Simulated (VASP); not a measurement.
Ag, 7 atoms in the cell. The cell holds a slab with vacuum, 7 atoms: a = 2.866 Å, b = 2.866 Å, c = 22.042 Å, α = 90.00°, β = 90.00°, γ = 60.00°. 

| Quantity | Value |
| --- | --- |
| Program | VASP 6.6.1 |
| Task | single point |
| Functional | PBEsol |
| Potentials or basis | VASP PAW PBE potentials, release 64 (Ag) |
| Cutoff | 400 eV |
| k mesh | 13 × 13 × 1 |
| Occupations | methfessel-paxton, width 0.1 eV |
| Spin | no spin polarisation |
| Dipole correction | yes |
| Further INCAR settings | ALGO = Normal; EDIFF = 1e-06; NBANDS = 48; NELMDL = -8 |

Potentials or basis: VASP PAW PBE potentials, release 64 (Ag).

Launch:

```sh
$ cat potpaw_PBE.64/Ag/POTCAR > POTCAR
$ mpirun -np 1 vasp_std > vasp.out
```

Hardware: 1 thread of Intel Xeon 8259CL, with other jobs on the host.

Estimate the wall time of this run.

It took 2.5 min on 1 thread of Intel Xeon 8259CL (shared host), peak memory 0.26 GiB. Counts: scf iterations 19, k points 21.
